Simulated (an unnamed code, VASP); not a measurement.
Two plane-wave programs on WC

```
W C
1.0
     2.90600    0.00000    0.00000
    -1.45300    2.51667    0.00000
     0.00000    0.00000    2.83700
W C
1 1
Direct
  0.00000 0.00000 0.00000
  0.33333 0.66667 0.50000
```

Alike in both runs: task relaxation of cell and atoms; functional PBEsol; k mesh 18 × 18 × 18; occupations gaussian, width 0.1 eV; no spin polarisation.

```csv
,VASP,unnamed code
version,VASP 6.6.1,unnamed code
potentials or method,"VASP PAW PBE potentials, release 64 (W_sv, C)","scalar-relativistic, plane waves, PAW"
plane-wave cutoff (eV),600,420
valence electrons in the cell,18,18
```

The unnamed code gave:

```
gap on the k mesh at the Fermi level, each at its own relaxed structure (eV)  : none
relaxed volume (Å³/atom)                                                      : 10.29
relaxed length of the cell vector where the two differ most in proportion (Å) : 2.827
```

Task: Which values does VASP return?

Result: gap on the k mesh at the Fermi level, each at its own relaxed structure (eV): none; relaxed volume (Å³/atom): 10.32; relaxed length of the cell vector where the two differ most in proportion (Å): 2.831.

VASP's potentials were made for PBE, not for PBEsol. A gap of «none» marks a metal or a gap that the smearing closes.

Spin-orbit coupling is off throughout.

Cost of the runs:

- unnamed code: 6 s of wall time on 8 threads of an AMD EPYC 9R14 (Zen 4), started by `dft run input.yaml --threads 8 --pin off --max-ram 24576MiB --backend cpu --events-out ev --progress --plain --runs-dir out`.

Each time is that of a single run on a host shared with other jobs, which can slow it. The unnamed code's time covers its whole relaxation, of 5 steps. The unnamed code was a development build.
